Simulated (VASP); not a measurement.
A run of VASP 6.6.1 is set up as follows.

The input INCAR:

```
  PREC = Accurate
  ENCUT = 520
  EDIFF = 1E-6
  ISMEAR = 0
  SIGMA = 0.05
  LREAL = F
  LASPH = T
  NELM = 120
  ALGO = Normal
  ISIF = 2
  LWAVE = F
  LCHARG = T
  LDIPOL = T
  IDIPOL = 3
  DIPOL = 0.5 0.5 0.371
  GGA = PE
  IVDW = 12
  LELF = T
  LVHAR = T
  LVACPOTAV = T
  NBANDS = 26
  GGA_COMPAT = F
  NELMDL = -8
```

The input KPOINTS:

```
regular mesh
0
Gamma
  11 11 1
```

POSCAR

```
ZnO
1.0
    3.2718507653      0.0000000000      0.0000000000
   -1.6359253827      2.8335058801      0.0000000000
    0.0000000000      0.0000000000     17.5000000000
Zn O
2 2
Direct
    0.3333333333      0.6666666667      0.2571428571
    0.6666666667      1.3333333333      0.4857142857
    0.6666666667      0.3333333333      0.2571428571
    0.3333333333      1.6666666667      0.4857142857
```

Potentials or basis: VASP PAW PBE potentials, release 64 (Zn, O).

The run is started by

```bash
$ cat potpaw_PBE.64/Zn/POTCAR potpaw_PBE.64/O/POTCAR > POTCAR
$ mpirun -np 1 vasp_std > vasp.out
```

Predict the largest force.

0.098 eV/Å.

Estimate the dispersion energy per atom.

-0.107 eV.

Predict the band gap on the k mesh.

1.34 eV.

Forces on the atoms (eV/Å):
```
Zn   0.000  0.000  0.098
Zn   0.000  0.000 -0.098
O    0.000  0.000  0.023
O    0.000  0.000 -0.023
```

The PBE+D3(BJ) single point behind this (4 atoms in its input) needed 2.1 min of wall time on one MPI rank of AMD EPYC 7R43 (Zen 3). The host was shared with other jobs.
